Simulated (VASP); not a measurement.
# WC (P-6m2) in VASP: further runs

WC is run at these levels: PBE; tasks: single point, relaxation of cell and atoms.

Everything below comes from runs of VASP 6.6.1. Logs are shortened: lines on timing, memory, paths and dates and some standing lists are left out, and cuts for length are marked.

## Step 1: The cell of the first run

Symmetry: P-6m2, No. 187, hexagonal system. Conventional cell: a = 2.922 Å, b = 2.922 Å, c = 2.847 Å, α = 90.00°, β = 90.00°, γ = 120.00°. Within 3.0 Å of W (site symmetry -6m2) lie 6 C at 2.21 Å and 8 W at 2.85 to 2.92 Å. C (site symmetry -6m2) has 6 W at 2.21 Å and 8 C at 2.85 to 2.92 Å within 3.0 Å.

## Step 2: Single point, PBE

Contents of INCAR:

```
ALGO = Normal
EDIFF = 1E-6
ENCUT = 1300
GGA = PE
GGA_COMPAT = False
ISIF = 2
ISMEAR = 0
LASPH = True
LCHARG = False
LREAL = False
LWAVE = False
NBANDS = 16
NELM = 120
PREC = Accurate
SIGMA = 0.15
```

Contents of KPOINTS:

```
k-points
0
Gamma
  24 24 24
```

Contents of POSCAR:

```
WC
1.0
    2.9217716510      0.0000000000      0.0000000000
   -1.4608858255      2.5303284738      0.0000000000
    0.0000000000      0.0000000000      2.8470758829
W C
1 1
Direct
    0.0000000000      0.0000000000      0.0000000000
    0.6666666667      0.3333333333      0.5000000000
```

Potentials or basis: VASP PAW PBE potentials, release 64 (W_sv, C_h).

The run is started by

```console
cat potpaw_PBE.64/W_sv/POTCAR potpaw_PBE.64/C_h/POTCAR > POTCAR
mpirun -np 1 vasp_std > vasp.out
```

OUTCAR:

```text
EDIFF = 1E-6
   ENCUT = 1300
   GGA = PE
   ISIF = 2
   ISMEAR = 0
   LASPH = True
   LREAL = False
   NELM = 120
   PREC = Accurate

 ion  position               nearest neighbor table
   1  0.000  0.000  0.000-   2 2.21   2 2.21   2 2.21   2 2.21   2 2.21   2 2.21
   2  0.667  0.333  0.500-   1 2.21   1 2.21   1 2.21   1 2.21   1 2.21   1 2.21

  LATTYP: Found a hexagonal cell.
 ALAT       =     2.9217716510
 C/A-ratio  =     0.9744347687

  Lattice vectors:

 A1 = (   2.9217716510,   0.0000000000,   0.0000000000)
 A2 = (  -1.4608858255,   2.5303284738,   0.0000000000)
 A3 = (   0.0000000000,   0.0000000000,   2.8470758829)

Analysis of symmetry for initial positions (statically):
=====================================================================
 Subroutine PRICEL returns:
 Original cell was already a primitive cell.

 Routine SETGRP: Setting up the symmetry group for a
 hexagonal supercell.

 Subroutine GETGRP returns: Found 12 space group operations
 (whereof 12 operations were pure point group operations)
 out of a pool of 24 trial point group operations.

The static configuration has the point symmetry D_3h.

Analysis of symmetry for dynamics (positions and initial velocities):
=====================================================================
 Subroutine PRICEL returns:
 Original cell was already a primitive cell.

 Routine SETGRP: Setting up the symmetry group for a
 hexagonal supercell.

 Subroutine GETGRP returns: Found 12 space group operations
 (whereof 12 operations were pure point group operations)
 out of a pool of 24 trial point group operations.

The dynamic configuration has the point symmetry D_3h.

 Subroutine INISYM returns: Found 12 space group operations
 (whereof 12 operations are pure point group operations),
 and found     1 'primitive' translations

----------------------------------------------------------------------------------------

                                     Primitive cell

  volume of cell :      21.0486

  direct lattice vectors                    reciprocal lattice vectors
[... 75 lines left out ...]
   NGX,Y,Z   is equivalent  to a cutoff of  20.48, 20.48, 21.02 a.u.
   NGXF,Y,Z  is equivalent  to a cutoff of  40.97, 40.97, 42.04 a.u.
 SYSTEM =  unknown system
   PREC   = accura    normal or accurate (medium, high low for compatibility)
   ISTART =      0    job   : 0-new  1-cont  2-samecut
   ICHARG =      2    charge: 1-file 2-atom 10-const
   ISPIN  =      1    spin polarized calculation?
   LNONCOLLINEAR =      F non collinear calculations
   LSORBIT =      F    spin-orbit coupling
   LASPH  =      T    aspherical Exc in radial PAW
   ENCUT  = 1300.0 eV  95.55 Ry    9.77 a.u.   8.59  8.59  8.37*2*pi/ulx,y,z
   NELM   =    120;   NELMIN=  2; NELMDL= -5     # of ELM steps
   EDIFF  = 0.1E-05   stopping-criterion for ELM
   LREAL  =      F    real-space projection
   EDIFFG = 0.1E-04   stopping-criterion for IOM
   NSW    =      0    number of steps for IOM
   IBRION =     -1    ionic relax: 0-MD 1-quasi-New 2-CG
   NFREE  =      0    steps in history (QN), initial steepest desc. (CG)
   ISIF   =      2    stress and relaxation
   ISYM   =      2    0-nonsym 1-usesym 2-fastsym
   POTIM  = 0.5000    time-step for ionic-motion
   TEBEG  =    0.0;   TEEND  =   0.0 temperature during run
   PSTRESS=    0.0 pullay stress
   NELECT =      18.0000    total number of electrons
   NUPDOWN=      -1.0000    fix difference up-down
   EMIN   =  10.00;   EMAX   =-10.00  energy-range for DOS
   EFERMI =   0.00;   METHOD = LEGACY
   ISMEAR =     0;   SIGMA  =   0.15  broadening in eV -4-tet -1-fermi 0-gaus
   EFERMI_NEDOS =   21; number of points for ismear=-14 and -15
   IALGO  =     38    algorithm
   IMIX   =      4    mixing-type and parameters
     AMIX     =   0.40;   BMIX     =  1.00
     AMIX_MAG =   1.60;   BMIX_MAG =  1.00
  volume/ion in A,a.u.               =      10.52        71.02
  Fermi-wavevector in a.u.,A,eV,Ry     =   1.553907  2.936458 32.852980  2.414626
  Thomas-Fermi vector in A             =   2.658070
   LORBIT       =      0    0 simple, 1 ext, 2 COOP (PROOUT), +10 PAW based schemes
   GGA     = PE    functional components
   LHFCALC =     F    Hartree Fock is set to
   AEXX    =    0.0000 exact exchange contribution
   IVDW    =     0    specifies the selected vdW correction
   LEPSILON=     F    determine dielectric tensor
   LRPA    =     F    only Hartree local field effects (RPA)
 non-spin polarized calculation
 Gauss-broadening in eV      SIGMA  =   0.15
  energy-cutoff  :     1300.00
  volume of cell :       21.05
 maximum number of plane-waves:      2284
 NGX is ok and might be reduce to    36

 number of electron      18.0000000 magnetization

 Free energy of the ion-electron system (eV)
  ---------------------------------------------------
  ext. energy  EPLUGINS =         0.00000000
  ---------------------------------------------------
  free energy    TOTEN  =       -22.45746769 eV

  energy without entropy =      -22.45423950  energy(sigma->0) =      -22.45585360

 E-fermi :  11.2028     XC(G=0): -13.7550

 val. band max:       11.2025179058   @ k =   0.2917   0.2500   0.0000
 cond. band min:      11.2045453218   @ k =   0.3333   0.2500   0.0417
 fundamental gap:      0.0020274159
 Fermi energy:        11.2027567016

 k-point     1 :       0.0000    0.0000    0.0000
  band No.  band energies     occupation
      1     -62.8309      2.00000
      2     -26.8083      2.00000
      3     -26.7162      2.00000
      4     -26.7162      2.00000
      5      -3.1379      2.00000
      6       6.9737      2.00000
[... 433 lines left out ...]
      3     -26.9046      2.00000
      4     -26.7036      2.00000
      5       0.1609      2.00000
      6       4.2601      2.00000
[... 8 lines left out ...]
     15      24.0036      0.00000
     16      29.0104      0.00000

 [... further k-points ...]
[... 5 lines left out ...]
  --------------------------------------------------------------------------------------
  -------------------------------------------------------------------------------------
  Total        0.1357706      0.1357706      0.1362730     -0.0000000      0.0000000      0.0000000
  in kB       10.3346094     10.3346094     10.3728536     -0.0000000      0.0000000      0.0000000
  external PRESSURE =      10.3473575 kB  Pullay stress =       0.0000000 kB

 VOLUME and BASIS-vectors are now :
 -----------------------------------------------------------------------------
  energy-cutoff  :     1300.00
  volume of cell :       21.05
      direct lattice vectors                 reciprocal lattice vectors
     2.921771651  0.000000000  0.000000000     0.342258095  0.197602803  0.000000000
    -1.460885825  2.530328474  0.000000000     0.000000000  0.395205607  0.000000000
     0.000000000  0.000000000  2.847075883     0.000000000  0.000000000  0.351237565

 POSITION                                       TOTAL-FORCE (eV/Angst)
 -----------------------------------------------------------------------------------
      0.00000      0.00000      0.00000        -0.000000      0.000000      0.000000
      1.46089      0.84344      1.42354         0.000000     -0.000000      0.000000
 -----------------------------------------------------------------------------------
    total drift:                               -0.000000      0.000000      0.000000

  FREE ENERGIE OF THE ION-ELECTRON SYSTEM (eV)
  ---------------------------------------------------
  free  energy   TOTEN  =       -22.4574676948 eV

  energy  without entropy=      -22.4542395036  energy(sigma->0) =      -22.45585360
```

OSZICAR:

```text
N       E                     dE             d eps       ncg     rms          rms(c)
DAV:   1     0.171241342231E+03    0.17124E+03   -0.16132E+04 25384   0.242E+03
DAV:   2    -0.190367928750E+02   -0.19028E+03   -0.18356E+03 30504   0.504E+02
DAV:   3    -0.254737196847E+02   -0.64369E+01   -0.63685E+01 28336   0.761E+01
DAV:   4    -0.255273737025E+02   -0.53654E-01   -0.53644E-01 32768   0.770E+00
DAV:   5    -0.255277181161E+02   -0.34441E-03   -0.34441E-03 28824   0.635E-01    0.315E+01
DAV:   6    -0.225420207840E+02    0.29857E+01   -0.57662E+00 36464   0.259E+01    0.811E+00
DAV:   7    -0.224847674803E+02    0.57253E-01   -0.45824E-01 26384   0.551E+00    0.597E+00
DAV:   8    -0.224587901785E+02    0.25977E-01   -0.75762E-02 29344   0.257E+00    0.106E+00
DAV:   9    -0.224575086300E+02    0.12815E-02   -0.32677E-03 27656   0.514E-01    0.116E-01
DAV:  10    -0.224574679875E+02    0.40642E-04   -0.37460E-04 31080   0.225E-01    0.408E-02
DAV:  11    -0.224574690369E+02   -0.10493E-05   -0.13764E-05 29216   0.375E-02    0.107E-02
DAV:  12    -0.224574677649E+02    0.12720E-05   -0.34454E-06 29344   0.177E-02    0.971E-04
DAV:  13    -0.224574676948E+02    0.70072E-07   -0.19250E-07 13688   0.420E-03
   1 F= -.22457468E+02 E0= -.22455854E+02  d E =-.322819E-02
```

stdout:

```text
POSCAR found type information on POSCAR W C
 POSCAR found :  2 types and       2 ions
 scaLAPACK will be used
 LDA part: xc-table for (Slater+PW92), standard interpolation
 POSCAR, INCAR and KPOINTS ok, starting setup
 FFT: planning ... GRIDC
 FFT: planning ... GRID_SOFT
 FFT: planning ... GRID
 WAVECAR not read
 entering main loop
```

It took 5.6 min on 1 thread of AMD EPYC 9R45 (Zen 5), shared host; peak memory 1 GiB.

Results:

| Property | Result |
| --- | --- |
| Free energy | -22.4575 eV |
| Pressure | 1.0 GPa |
| Band gap on the k mesh | zero (bands 9 and 10 overlap by 1.25 eV) |

Levels at points of the mesh, in eV from the Fermi level:
| k point | band 7 | band 8 | band 9 | band 10 | band 11 | band 12 |
| --- | --- | --- | --- | --- | --- | --- |
| (0.00, 0.00, 0.00) | -3.28 | -3.28 | 0.10 | 3.17 | 3.17 | 5.55 |
| (0.50, 0.00, 0.00) | -3.54 | -3.50 | -0.47 | 2.31 | 4.44 | 4.78 |
| (0.00, 0.00, 0.50) | -1.99 | -1.99 | -0.57 | -0.57 | 3.64 | 4.48 |
| (0.50, 0.00, 0.50) | -4.25 | -4.15 | 0.26 | 4.33 | 5.21 | 6.51 |

Caveat: spin-orbit coupling is left out, which moves the levels of the heavy elements.

## Step 3: Single point, PBE

Contents of INCAR:

```
PREC = Accurate ; ENCUT = 520
EDIFF = 1E-7 ; ISMEAR = 0
SIGMA = 0.1 ; LREAL = F
LASPH = T ; NELM = 80
ALGO = Normal ; ISIF = 2
LWAVE = F ; LCHARG = F
GGA = PE ; ISYM = 0
NBANDS = 16
```

Contents of KPOINTS:

```
Automatic mesh
0
Gamma
  12 12 14
```

Contents of POSCAR:

```
WC
1.0
    2.8470758830      0.0000000000      0.0000000000
    0.0000000000      2.9217716511      0.0000000000
    0.0000000000     -1.4608858255      2.5303284739
W C
1 1
Direct
    0.0000000000      0.0000000000      0.0000000000
    0.5000000000      0.3333333333      0.6666666667
```

Potentials or basis: VASP PAW PBE potentials, release 64 (W_sv, C).

The run is started by

```console
cat potpaw_PBE.64/W_sv/POTCAR potpaw_PBE.64/C/POTCAR > POTCAR
mpirun -np 1 vasp_std > vasp.out
```

It took 4 min on 1 thread of Intel Xeon Platinum 8259CL at 2.50GHz (Skylake/Cascade Lake), shared host; peak memory 0.42 GiB.

The run converged. Its results:

```
Free energy            : -22.4505 eV
Pressure               : 1.1 GPa
Band gap on the k mesh : zero (bands 9 and 10 overlap by 1.26 eV)
```

Forces on the atoms (eV/Å):
```
W    0.000  0.000  0.002
C    0.000  0.000 -0.002
```

Stress tensor (GPa, compression positive):
```
1.29 0.00 0.00
0.00 1.06 0.06
0.00 0.06 1.01
```

Levels at points of the mesh, in eV from the Fermi level:
| k point | band 7 | band 8 | band 9 | band 10 | band 11 | band 12 |
| --- | --- | --- | --- | --- | --- | --- |
| (0.00, 0.00, 0.00) | -3.26 | -3.26 | 0.12 | 3.19 | 3.19 | 5.57 |
| (0.50, 0.00, 0.00) | -1.97 | -1.97 | -0.55 | -0.55 | 3.66 | 4.50 |
| (0.00, 0.50, 0.00) | -3.52 | -3.48 | -0.45 | 2.33 | 4.46 | 4.80 |
| (0.50, 0.50, 0.00) | -4.23 | -4.13 | 0.28 | 4.35 | 5.23 | 6.53 |
| (0.00, 0.00, 0.50) | -3.52 | -3.48 | -0.45 | 2.33 | 4.46 | 4.80 |
| (0.50, 0.00, 0.50) | -4.23 | -4.13 | 0.28 | 4.35 | 5.23 | 6.53 |
| (0.00, 0.50, 0.50) | -3.52 | -3.48 | -0.45 | 2.33 | 4.46 | 4.80 |
| (0.50, 0.50, 0.50) | -4.23 | -4.13 | 0.28 | 4.35 | 5.23 | 6.53 |

Caveat: spin-orbit coupling is left out, which moves the levels of the heavy elements.

## Step 4: Relaxation of cell and atoms, PBE

Contents of INCAR:

```
ALGO = Normal
EDIFF = 1E-7
EDIFFG = -0.005
ENCUT = 600
GGA = PE
IBRION = 2
ISIF = 3
ISMEAR = 0
LASPH = True
LCHARG = False
LREAL = False
LWAVE = False
NELM = 60
NSW = 100
PREC = Accurate
SIGMA = 0.1
```

Contents of KPOINTS:

```
k-points
0
Gamma
  18 18 14
```

Contents of POSCAR:

```
WC
1.0
    2.9226137794      0.0000000000      0.0000000000
   -1.4613068897      2.5310577784      0.0000000000
    0.0000000000      0.0000000000      2.8457690056
W C
1 1
Direct
    0.0000000000      0.0000000000      0.0000000000
    0.6666666667      0.3333333333      0.5000000000
```

Potentials or basis: VASP PAW PBE potentials, release 64 (W_sv, C).

The run is started by

```console
cat potpaw_PBE.64/W_sv/POTCAR potpaw_PBE.64/C/POTCAR > POTCAR
mpirun -np 1 vasp_std > vasp.out
```

OUTCAR:

```text
EDIFF = 1E-7
   EDIFFG = -0.005
   ENCUT = 600
   GGA = PE
   IBRION = 2
   ISIF = 3
   ISMEAR = 0
   LASPH = True
   LREAL = False
   NELM = 60
   NSW = 100
   PREC = Accurate

 ion  position               nearest neighbor table
   1  0.000  0.000  0.000-   2 2.21   2 2.21   2 2.21   2 2.21   2 2.21   2 2.21
   2  0.667  0.333  0.500-   1 2.21   1 2.21   1 2.21   1 2.21   1 2.21   1 2.21

  LATTYP: Found a hexagonal cell.
 ALAT       =     2.9226137794
 C/A-ratio  =     0.9737068324

  Lattice vectors:

 A1 = (   2.9226137794,   0.0000000000,   0.0000000000)
 A2 = (  -1.4613068897,   2.5310577784,   0.0000000000)
 A3 = (   0.0000000000,   0.0000000000,   2.8457690056)

Analysis of symmetry for initial positions (statically):
=====================================================================
 Subroutine PRICEL returns:
 Original cell was already a primitive cell.

[... 405 lines left out ...]
  band No.  band energies     occupation
      1     -63.1978      2.00000
      2     -27.1746      2.00000
      3     -27.0843      2.00000
      4     -27.0843      2.00000
      5      -3.4808      2.00000
      6       6.6252      2.00000
      7       7.5688      2.00000
      8       7.5688      2.00000
      9      10.9402      0.11588
     10      14.0021      0.00000
     11      14.0021      0.00000
     12      16.3784      0.00000
     13      16.3784      0.00000
[... 354 lines left out ...]
  band No.  band energies     occupation
      1     -63.1443      2.00000
      2     -27.7989      2.00000
      3     -27.3146      2.00000
      4     -27.0709      2.00000
      5      -0.1697      2.00000
      6       4.0526      2.00000
      7       7.3027      2.00000
      8       7.4150      2.00000
      9      10.3474      2.00000
     10      12.6409      0.00000
     11      14.3262      0.00000
     12      15.5301      0.00000
     13      18.2469      0.00000

 [... further k-points ...]
[... 5 lines left out ...]
  --------------------------------------------------------------------------------------
  -------------------------------------------------------------------------------------
  Total        0.0017736      0.0017736      0.0050475      0.0000000      0.0000000      0.0000000
  in kB        0.1346679      0.1346679      0.3832583      0.0000000      0.0000000      0.0000000
  external PRESSURE =       0.2175314 kB  Pullay stress =       0.0000000 kB
[... 17 lines left out ...]
  FREE ENERGIE OF THE ION-ELECTRON SYSTEM (eV)
  ---------------------------------------------------
  free  energy   TOTEN  =       -22.4510002922 eV

  energy  without entropy=      -22.4496001960  energy(sigma->0) =      -22.45030024

 reached required accuracy - stopping structural energy minimisation
```

CONTCAR:

```text
WC
   1.00000000000000
     2.9240156072567030   -0.0000000000000000   -0.0000000000000000
    -1.4620078036283515    2.5322717969356221    0.0000000000000000
     0.0000000000000000   -0.0000000000000000    2.8497262282706020
  W               C
     1     1
Direct
     0.0000000000000000    0.0000000000000000    0.0000000000000000
     0.6666666667000030    0.3333333332999970    0.5000000000000000

  0.00000000E+00  0.00000000E+00  0.00000000E+00
  0.00000000E+00  0.00000000E+00  0.00000000E+00
```

Wall time 3.5 min (1 thread of Intel Xeon Platinum 8259CL at 2.50GHz (Skylake/Cascade Lake), shared host); peak memory 0.24 GiB.

What came out:

- Free energy: -22.4510 eV
- Relaxed volume: 10.55 Å³/atom
- Relaxed cell: a = 2.924 Å, b = 2.924 Å, c = 2.850 Å, α = 90.00°, β = 90.00°, γ = 120.00°
- Space group after relaxing (to 0.1 Å): P-6m2 (No. 187)
- Energy gained by relaxing: 0.1 meV/atom
- Ionic steps: 7
- Pressure after relaxing: 0.0 GPa
- Band gap on the k mesh: zero (bands 9 and 10 overlap by 1.19 eV)

Step by step:
| step | energy change (eV) | largest force (eV/Å) | pressure (GPa) | volume (Å³) |
| --- | --- | --- | --- | --- |
| 1 | 0.0000 | 0.0000 | 0.97 | 21.05 |
| 2 | 0.0011 | 0.0000 | -2.64 | 21.24 |
| 3 | -0.0002 | 0.0000 | -0.03 | 21.10 |
| 4 | -0.0002 | 0.0000 | -0.03 | 21.10 |
| 5 | -0.0002 | 0.0000 | -0.07 | 21.11 |
| 6 | -0.0002 | 0.0000 | 0.12 | 21.09 |
| 7 | -0.0002 | 0.0000 | 0.02 | 21.10 |

Final structure:
```xyz
2
Lattice="2.9240 0.0000 0.0000 -1.4620 2.5323 0.0000 0.0000 0.0000 2.8497" Properties=species:S:1:pos:R:3 pbc="T T T"
W     0.0000    0.0000    0.0000
C     1.4620    0.8441    1.4249
```

Caveat: spin-orbit coupling is left out, which moves the levels of the heavy elements.

## Step 5: Overview

| task | potentials or basis | cell | k mesh | cutoff (eV) | smearing | gap on the mesh (eV) | pressure (GPa) |
| --- | --- | --- | --- | --- | --- | --- | --- |
| single point | VASP PAW PBE potentials, release 64 (W_sv, C_h) | a = 2.922, b = 2.922, c = 2.847 Å, angles 90.0, 90.0, 120.0°, 2 atoms, atomic positions A | 24 × 24 × 24 | 1300 | gaussian 0.15 eV | none | 1.0 |
| single point | VASP PAW PBE potentials, release 64 (W_sv, C) | a = 2.847, b = 2.922, c = 2.922 Å, angles 120.0, 90.0, 90.0°, 2 atoms, atomic positions B | 12 × 12 × 14 | 520 | gaussian 0.1 eV | none | 1.1 |
| relaxation of cell and atoms | VASP PAW PBE potentials, release 64 (W_sv, C) | relaxed from a = 2.923, b = 2.923, c = 2.846 Å, angles 90.0, 90.0, 120.0°, 2 atoms, atomic positions A | 18 × 18 × 14 | 600 | gaussian 0.1 eV | none | 0.0 |

Alike in all rows: level PBE; no spin polarisation.

Caveats: spin-orbit coupling is left out, which moves the levels of the heavy elements.

Total energies depend on the potentials used, so only differences within one code and one set of settings carry meaning.

The gap in the log of VASP goes by the Fermi energy; the results here count the filled bands.